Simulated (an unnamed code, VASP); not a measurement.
**Two plane-wave programs on CuI**

```xyz
2
Lattice="0.0000 2.8340 3.2488 2.8340 0.0000 3.2488 2.8340 2.8340 0.0000" Properties=species:S:1:pos:R:3 pbc="T T T"
Cu    0.0000    0.0000    0.0000
I     1.4170    1.4170    1.6244
```

Change from the starting cell: epitaxial_xy strain -5.9%.

Alike in both runs: task single point; functional HSE06; k mesh 6 × 6 × 6; no spin polarisation.

```csv
,VASP,unnamed code
version,VASP 6.6.1,unnamed code
potentials or method,"VASP PAW PBE potentials, release 64 (Cu, I)","plane waves, PAW"
plane-wave cutoff (eV),520,420
occupations,"gaussian, width 0.01 eV",fixed
valence electrons in the cell,18,36
```

```csv
,VASP,unnamed code,unnamed code less VASP
gap on the k mesh at the Fermi level (eV),2.58,2.63,+0.052
pressure (GPa),3.2,3.5,+0.26
"traceless stress, the component that is largest in VASP (GPa)",-1.86,-1.86,0.000
```

VASP's potentials hold 18 valence electrons a cell and the unnamed code's 36, so a difference there can come from the potentials and not from the codes. The unnamed code's warnings: stress exchange threshold loose, stress scf threshold loose.

Neither program's run includes spin-orbit coupling.
